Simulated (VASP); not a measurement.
# Ta2PtS4 in VASP: a series of runs

Runs on Ta2PtS4. Level: PBE. Tasks: single point, relaxation of cell and atoms.

Everything below comes from runs of VASP 6.6.1. Logs are shortened: lines on timing, memory, paths and dates and some standing lists are left out, and cuts for length are marked.

### 1 The cell of the first run

The typed cell holds 7 atoms: a = 8.128 Å, b = 8.128 Å, c = 3.303 Å, α = 90.00°, β = 90.00°, γ = 90.00°.

The cell was generated, and may not be a known phase.

### 2 Single point, PBE

INCAR

```
PREC = Accurate ; ENCUT = 520
EDIFF = 1E-6 ; ISMEAR = 0
SIGMA = 0.1 ; LREAL = F
LASPH = T ; NELM = 60
ALGO = Normal ; ISIF = 2
LWAVE = F ; LCHARG = F
GGA = PE ; NBANDS = 37
```

KPOINTS

```
regular mesh
0
Gamma
  4 4 4
```

POSCAR

```
Ta2PtS4
1.0
    8.1280265751      0.0000000000      0.0000000000
    0.0000000000      8.1280265751      0.0000000000
    0.0000000000      0.0000000000      3.3025454828
Ta Pt S
2 1 4
Direct
    0.5000000000      0.0000000000      0.2427563655
    0.0000000000      0.5000000000      0.2427563655
    0.5000000000      0.5000000000      0.7430797322
    0.7888008944      0.5000000000      0.7429725292
    0.2111991056      0.5000000000      0.7429725292
    0.5000000000      0.7888008944      0.7429725292
    0.5000000000      0.2111991056      0.7429725292
```

Potentials or basis: VASP PAW PBE potentials, release 64 (Ta_pv, Pt, S).

The run is started by

```sh
$ cat potpaw_PBE.64/Ta_pv/POTCAR potpaw_PBE.64/Pt/POTCAR potpaw_PBE.64/S/POTCAR > POTCAR
$ mpirun -np 1 vasp_std > vasp.out
```

OUTCAR:

```text
PREC = Accurate
   ENCUT = 520
   EDIFF = 1E-6
   ISMEAR = 0
   LREAL = F
   LASPH = T
   NELM = 60
   ISIF = 2
   GGA = PE

 ion  position               nearest neighbor table
   1  0.500  0.000  0.243-   6 2.38   7 2.38   6 2.38   7 2.38
   2  0.000  0.500  0.243-   4 2.38   5 2.38   4 2.38   5 2.38
   3  0.500  0.500  0.743-   4 2.35   5 2.35   6 2.35   7 2.35
   4  0.789  0.500  0.743-   3 2.35   2 2.38   2 2.38
   5  0.211  0.500  0.743-   3 2.35   2 2.38   2 2.38
   6  0.500  0.789  0.743-   3 2.35   1 2.38   1 2.38
   7  0.500  0.211  0.743-   3 2.35   1 2.38   1 2.38

  LATTYP: Found a simple tetragonal cell.
 ALAT       =     8.1280265751
 C/A-ratio  =     0.4063157831

  Lattice vectors:

 A1 = (   8.1280265751,   0.0000000000,   0.0000000000)
 A2 = (   0.0000000000,   8.1280265751,   0.0000000000)
 A3 = (   0.0000000000,   0.0000000000,   3.3025454828)

Analysis of symmetry for initial positions (statically):
=====================================================================
 Subroutine PRICEL returns:
 Original cell was already a primitive cell.

 Routine SETGRP: Setting up the symmetry group for a
 simple tetragonal supercell.

 Subroutine GETGRP returns: Found  8 space group operations
 (whereof  8 operations were pure point group operations)
 out of a pool of 16 trial point group operations.

The static configuration has the point symmetry C_4v.

Analysis of symmetry for dynamics (positions and initial velocities):
=====================================================================
 Subroutine PRICEL returns:
 Original cell was already a primitive cell.

 Routine SETGRP: Setting up the symmetry group for a
 simple tetragonal supercell.

 Subroutine GETGRP returns: Found  8 space group operations
 (whereof  8 operations were pure point group operations)
 out of a pool of 16 trial point group operations.

The dynamic configuration has the point symmetry C_4v.

 Subroutine INISYM returns: Found  8 space group operations
 (whereof  8 operations are pure point group operations),
 and found     1 'primitive' translations

----------------------------------------------------------------------------------------

                                     Primitive cell

  volume of cell :     218.1821

  direct lattice vectors                    reciprocal lattice vectors
     8.128026575  0.000000000  0.000000000     0.123031094  0.000000000  0.000000000
     0.000000000  8.128026575  0.000000000     0.000000000  0.123031094  0.000000000
     0.000000000  0.000000000  3.302545483     0.000000000  0.000000000  0.302796738

  length of vectors
     8.128026575  8.128026575  3.302545483     0.123031094  0.123031094  0.302796738

  position of ions in fractional coordinates (direct lattice)
     0.500000000  0.000000000  0.242756366
     0.000000000  0.500000000  0.242756366
     0.500000000  0.500000000  0.743079732
     0.788800894  0.500000000  0.742972529
     0.211199106  0.500000000  0.742972529
     0.500000000  0.788800894  0.742972529
     0.500000000  0.211199106  0.742972529

  ion indices of the primitive-cell ions
   primitive index   ion index
                 1           1
                 2           2
                 3           3
                 4           4
                 5           5
                 6           6
                 7           7

----------------------------------------------------------------------------------------

 KPOINTS: regular mesh

Automatic generation of k-mesh.
 Grid dimensions read from file:
 generate k-points for:    4    4    4

 Generating k-lattice:

  Cartesian coordinates                     Fractional coordinates (reciprocal lattice)
     0.030757773  0.000000000  0.000000000     0.250000000  0.000000000  0.000000000
     0.000000000  0.030757773  0.000000000     0.000000000  0.250000000  0.000000000
     0.000000000  0.000000000  0.075699185     0.000000000  0.000000000  0.250000000

  Length of vectors
     0.030757773  0.030757773  0.075699185

  Shift w.r.t. Gamma in fractional coordinates (k-lattice)
     0.000000000  0.000000000  0.000000000

 Subroutine IBZKPT returns following result:
 ===========================================

 Found     18 irreducible k-points:

 Following reciprocal coordinates:
            Coordinates               Weight
  0.000000  0.000000  0.000000      1.000000
  0.250000  0.000000  0.000000      4.000000
  0.500000  0.000000  0.000000      2.000000
  0.250000  0.250000  0.000000      4.000000
  0.500000  0.250000  0.000000      4.000000
  0.500000  0.500000  0.000000      1.000000
[... 10 lines left out ...]
  0.500000  0.250000  0.500000      4.000000
  0.500000  0.500000  0.500000      1.000000
   k-points           NKPTS =     18   k-points in BZ     NKDIM =     18   number of bands    NBANDS=     37
   number of dos      NEDOS =    301   number of ions     NIONS =      7
   total plane-waves  NPLWV = 100800
   dimension x,y,z NGX =    60 NGY =   60 NGZ =   28
   dimension x,y,z NGXF=   120 NGYF=  120 NGZF=   56
   ions per type =               2   1   4
   NGX,Y,Z   is equivalent  to a cutoff of  12.27, 12.27, 14.09 a.u.
   NGXF,Y,Z  is equivalent  to a cutoff of  24.54, 24.54, 28.19 a.u.
 SYSTEM =  unknown system
   PREC   = accura    normal or accurate (medium, high low for compatibility)
   ISTART =      0    job   : 0-new  1-cont  2-samecut
   ICHARG =      2    charge: 1-file 2-atom 10-const
   ISPIN  =      1    spin polarized calculation?
   LNONCOLLINEAR =      F non collinear calculations
   LSORBIT =      F    spin-orbit coupling
   LASPH  =      T    aspherical Exc in radial PAW
   ENCUT  =  520.0 eV  38.22 Ry    6.18 a.u.  15.11 15.11  6.14*2*pi/ulx,y,z
   NELM   =     60;   NELMIN=  2; NELMDL= -5     # of ELM steps
   EDIFF  = 0.1E-05   stopping-criterion for ELM
   LREAL  =      F    real-space projection
   EDIFFG = 0.1E-04   stopping-criterion for IOM
   NSW    =      0    number of steps for IOM
   IBRION =     -1    ionic relax: 0-MD 1-quasi-New 2-CG
   NFREE  =      0    steps in history (QN), initial steepest desc. (CG)
   ISIF   =      2    stress and relaxation
   ISYM   =      2    0-nonsym 1-usesym 2-fastsym
   POTIM  = 0.5000    time-step for ionic-motion
   TEBEG  =    0.0;   TEEND  =   0.0 temperature during run
   PSTRESS=    0.0 pullay stress
   NELECT =      56.0000    total number of electrons
   NUPDOWN=      -1.0000    fix difference up-down
   EMIN   =  10.00;   EMAX   =-10.00  energy-range for DOS
   EFERMI =   0.00;   METHOD = LEGACY
   ISMEAR =     0;   SIGMA  =   0.10  broadening in eV -4-tet -1-fermi 0-gaus
   EFERMI_NEDOS =   21; number of points for ismear=-14 and -15
   IALGO  =     38    algorithm
   IMIX   =      4    mixing-type and parameters
     AMIX     =   0.40;   BMIX     =  1.00
     AMIX_MAG =   1.60;   BMIX_MAG =  1.00
  volume/ion in A,a.u.               =      31.17       210.34
  Fermi-wavevector in a.u.,A,eV,Ry     =   1.040394  1.966060 14.727213  1.082420
  Thomas-Fermi vector in A             =   2.174968
   LORBIT       =      0    0 simple, 1 ext, 2 COOP (PROOUT), +10 PAW based schemes
   GGA     = PE    functional components
   LHFCALC =     F    Hartree Fock is set to
   AEXX    =    0.0000 exact exchange contribution
   IVDW    =     0    specifies the selected vdW correction
   LEPSILON=     F    determine dielectric tensor
   LRPA    =     F    only Hartree local field effects (RPA)
 non-spin polarized calculation
 Gauss-broadening in eV      SIGMA  =   0.10
  energy-cutoff  :      520.00
  volume of cell :      218.18
 maximum number of plane-waves:      5936
   NGX = 31   NGY = 31   NGZ = 13

 number of electron      56.0000003 magnetization

 Free energy of the ion-electron system (eV)
  ---------------------------------------------------
  ext. energy  EPLUGINS =         0.00000000
  ---------------------------------------------------
  free energy    TOTEN  =       -46.89684059 eV

  energy without entropy =      -46.85054292  energy(sigma->0) =      -46.87369175

 E-fermi :   1.9638     XC(G=0):  -7.8117

 val. band max:        1.9600350098   @ k =   0.5000   0.2500   0.2500
 cond. band min:       1.9736572603   @ k =   0.5000   0.5000   0.2500
 fundamental gap:      0.0136222505
 Fermi energy:         1.9638324644

 k-point     1 :       0.0000    0.0000    0.0000
  band No.  band energies     occupation
      1     -33.4825      2.00000
      2     -33.4825      2.00000
      3     -33.3836      2.00000
      4     -33.3836      2.00000
      5     -33.3680      2.00000
      6     -33.3680      2.00000
[... 29 lines left out ...]
     36       5.4317      0.00000
     37       5.8391      0.00000

 k-point     2 :       0.2500    0.0000    0.0000
  band No.  band energies     occupation
      1     -33.4825      2.00000
      2     -33.4825      2.00000
      3     -33.3836      2.00000
      4     -33.3836      2.00000
      5     -33.3680      2.00000
      6     -33.3680      2.00000
[... 29 lines left out ...]
     36       5.5933      0.00000
     37       5.6915      0.00000

 k-point     3 :       0.5000    0.0000    0.0000
  band No.  band energies     occupation
      1     -33.4825      2.00000
      2     -33.4825      2.00000
      3     -33.3836      2.00000
      4     -33.3836      2.00000
      5     -33.3680      2.00000
      6     -33.3680      2.00000
[... 29 lines left out ...]
     36       5.4480      0.00000
     37       6.1326      0.00000
[... 521 lines left out ...]
 k-point    17 :       0.5000    0.2500    0.5000
  band No.  band energies     occupation
      1     -33.6257      2.00000
      2     -33.6257      2.00000
      3     -33.4633      2.00000
      4     -33.4633      2.00000
      5     -33.3263      2.00000
      6     -33.3263      2.00000
[... 29 lines left out ...]
     36       4.9670      0.00000
     37       5.5011      0.00000

 k-point    18 :       0.5000    0.5000    0.5000
  band No.  band energies     occupation
      1     -33.6257      2.00000
      2     -33.6257      2.00000
      3     -33.4633      2.00000
      4     -33.4633      2.00000
      5     -33.3264      2.00000
      6     -33.3263      2.00000
[... 29 lines left out ...]
     36       5.2247      0.00000
     37       5.2422      0.00000

------------------------ aborting loop because EDIFF is reached ----------------------------------------

  FORCE on cell =-STRESS in cart. coord.  units (eV):
  Direction    XX          YY          ZZ          XY          YZ          ZX
  --------------------------------------------------------------------------------------
  -------------------------------------------------------------------------------------
  Total        0.0081427      0.0081427     -0.0591297      0.0000000      0.0000000      0.0000000
  in kB        0.0597943      0.0597943     -0.4342075      0.0000000      0.0000000      0.0000000
  external PRESSURE =      -0.1048730 kB  Pullay stress =       0.0000000 kB

 VOLUME and BASIS-vectors are now :
 -----------------------------------------------------------------------------
  energy-cutoff  :      520.00
  volume of cell :      218.18
      direct lattice vectors                 reciprocal lattice vectors
     8.128026575  0.000000000  0.000000000     0.123031094  0.000000000  0.000000000
     0.000000000  8.128026575  0.000000000     0.000000000  0.123031094  0.000000000
     0.000000000  0.000000000  3.302545483     0.000000000  0.000000000  0.302796738

 POSITION                                       TOTAL-FORCE (eV/Angst)
 -----------------------------------------------------------------------------------
      4.06401      0.00000      0.80171         0.000000     -0.000000      0.009582
      0.00000      4.06401      0.80171         0.000000      0.000000      0.009582
      4.06401      4.06401      2.45405         0.000000     -0.000000     -0.000296
      6.41139      4.06401      2.45370        -0.020484      0.000000     -0.004717
      1.71663      4.06401      2.45370         0.020484     -0.000000     -0.004717
      4.06401      6.41139      2.45370         0.000000     -0.020484     -0.004717
      4.06401      1.71663      2.45370        -0.000000      0.020484     -0.004717
 -----------------------------------------------------------------------------------
    total drift:                               -0.000000      0.000000      0.000064

  FREE ENERGIE OF THE ION-ELECTRON SYSTEM (eV)
  ---------------------------------------------------
  free  energy   TOTEN  =       -46.8968405898 eV

  energy  without entropy=      -46.8505429163  energy(sigma->0) =      -46.87369175
```

Wall time 3 min (1 thread of Intel Xeon 8259CL, shared host); peak memory 0.39 GiB.

What came out:

```
Free energy            : -46.8968 eV
Pressure               : 0.0 GPa
Largest force          : 0.021 eV/Å
Band gap on the k mesh : zero (bands 28 and 29 overlap by 0.98 eV)
```

Forces on the atoms (eV/Å):
```
Ta   0.000  0.000  0.010
Ta   0.000  0.000  0.010
Pt   0.000  0.000  0.000
S   -0.020  0.000 -0.005
S    0.020  0.000 -0.005
S    0.000 -0.020 -0.005
S    0.000  0.020 -0.005
```

Caveat: the k points lie up to 0.48 Å⁻¹ apart, too coarse for converged energies and pressures of a metal; spin-orbit coupling is left out, which moves the levels of the heavy elements.

### 3 Single point, PBE

INCAR

```
SYSTEM = Ta2PtS4
PREC = Accurate ; ENCUT = 520
EDIFF = 1E-6 ; ISMEAR = 0
SIGMA = 0.1 ; LREAL = .False.
LASPH = .True. ; NELM = 100
ALGO = Normal ; ISIF = 2
LWAVE = .False. ; LCHARG = .True.
GGA = PE ; LELF = .True.
LVHAR = .True. ; NBANDS = 37
```

KPOINTS

```
Automatic mesh
0
Gamma
  2 2 6
  0 0 0
```

POSCAR

```
Ta2PtS4
1.0
    8.1646628285      0.0000000000      0.0000000000
    0.0000000000      8.1646628285      0.0000000000
    0.0000000000      0.0000000000      3.2745495133
Ta Pt S
2 1 4
Direct
    0.5000000000      0.0000000000      0.0000000000
    0.0000000000      0.5000000000      0.0000000000
    0.5000000000      0.5000000000      0.5000000000
    0.7890245000      0.5000000000      0.5000000000
    0.2109755000      0.5000000000      0.5000000000
    0.5000000000      0.7890245000      0.5000000000
    0.5000000000      0.2109755000      0.5000000000
```

Potentials or basis: VASP PAW PBE potentials, release 64 (Ta_pv, Pt, S).

The run is started by

```sh
$ cat potpaw_PBE.64/Ta_pv/POTCAR potpaw_PBE.64/Pt/POTCAR potpaw_PBE.64/S/POTCAR > POTCAR
$ mpirun -np 1 vasp_std > vasp.out
```

It took 2 min on 1 thread of Intel Xeon 8259CL, shared host; peak memory 0.36 GiB.

It converged, with:

```yaml
Free_energy: -47.1411 eV
Pressure: 0.0 GPa
Largest_force: 0.050 eV/Å
Band_gap_on_the_k_mesh: zero (bands 28 and 29 overlap by 0.97 eV)
```

Forces on the atoms (eV/Å):
```
Ta   0.000  0.000  0.000
Ta   0.000  0.000  0.000
Pt   0.000  0.000  0.000
S   -0.050  0.000  0.000
S    0.050  0.000  0.000
S    0.000 -0.050  0.000
S    0.000  0.050  0.000
```

Levels at points of the mesh, in eV from the Fermi level:
```csv
k point,band 25,band 26,band 27,band 28,band 29,band 30,band 31,band 32
"(0.00, 0.00, 0.00)",-2.05,-1.85,-1.52,-1.15,-0.77,-0.21,1.29,1.29
"(0.50, 0.00, 0.00)",-2.05,-1.34,-0.77,-0.48,-0.46,-0.44,1.29,1.29
"(0.50, 0.50, 0.00)",-0.79,-0.79,-0.44,-0.44,-0.44,-0.44,1.28,1.30
"(0.00, 0.00, 0.50)",-1.23,-0.32,-0.12,0.21,0.31,0.56,0.67,1.15
"(0.50, 0.00, 0.50)",-1.31,-0.36,0.03,0.07,0.42,0.44,0.51,1.14
"(0.50, 0.50, 0.50)",-2.13,-0.39,0.04,0.04,0.35,0.47,0.47,1.42
```

Caveat: the k points lie up to 0.38 Å⁻¹ apart, too coarse for converged energies and pressures of a metal; spin-orbit coupling is left out, which moves the levels of the heavy elements.

(Part 1 of 2 ends here.)

The gap in the log of VASP goes by the Fermi energy; the results here count the filled bands.